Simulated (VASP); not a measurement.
Input of a VASP 6.6.1 run:

Contents of POSCAR:

```
Cr
1.0
    2.9636329726      0.0000000000      0.0000000000
    0.0000000000      2.9636329726      0.0000000000
    0.0000000000      0.0000000000      2.9636329726
Cr
2
Direct
    0.0000000000      0.0000000000      0.0000000000
    0.5000000000      0.5000000000      0.5000000000
```

Contents of INCAR.step1:

```
SYSTEM = Cr
PREC = Accurate
ENCUT = 550
ISMEAR = -1
SIGMA = 0.1
LREAL = .FALSE.
LASPH = .TRUE.
NELM = 200
ISPIN = 2
MAGMOM = 2.525 -2.525
LMAXMIX = 4
NBANDS = 23
GGA = PE
ALGO = Normal
EDIFF = 1E-5
LWAVE = .TRUE.
LCHARG = .FALSE.
GGA_COMPAT = .FALSE.
```

Contents of INCAR.step2:

```
SYSTEM = Cr
PREC = Accurate
ENCUT = 550
EDIFF = 1E-6
ISMEAR = -1
SIGMA = 0.1
LREAL = .FALSE.
LASPH = .TRUE.
NELM = 200
ALGO = Normal
ISIF = 2
LWAVE = .FALSE.
LCHARG = .TRUE.
ISPIN = 2
MAGMOM = 2.525 -2.525
LORBIT = 11
LMAXMIX = 4
METAGGA = R2SCAN
LMIXTAU = .TRUE.
LELF = .TRUE.
LVHAR = .TRUE.
NBANDS = 23
ISTART = 1
GGA_COMPAT = .FALSE.
```

Contents of KPOINTS:

```
Automatic mesh
0
G
  6 6 6
  0 0 0
```

Potentials or basis: VASP PAW PBE potentials, release 64 (Cr_pv).

Run with:

```sh
$ cat potpaw_PBE.64/Cr_pv/POTCAR > POTCAR
$ cp INCAR.step1 INCAR
$ mpirun -np 1 vasp_std > vasp.out
$ cp INCAR.step2 INCAR
$ mpirun -np 1 vasp_std > vasp.out
```

Q: Estimate the site moments.

A: Cr +2.62, -2.62 μB.

Q: What does it give for the net moment?

A: 0.00 μB per cell.

Caveat: the antiferromagnetic order is the one typed at the start, and another may lie lower.

The r2SCAN single point behind this (2 atoms in its input) needed 84 s of wall time on one MPI rank of Intel Xeon 8481C. The host was shared with other jobs.
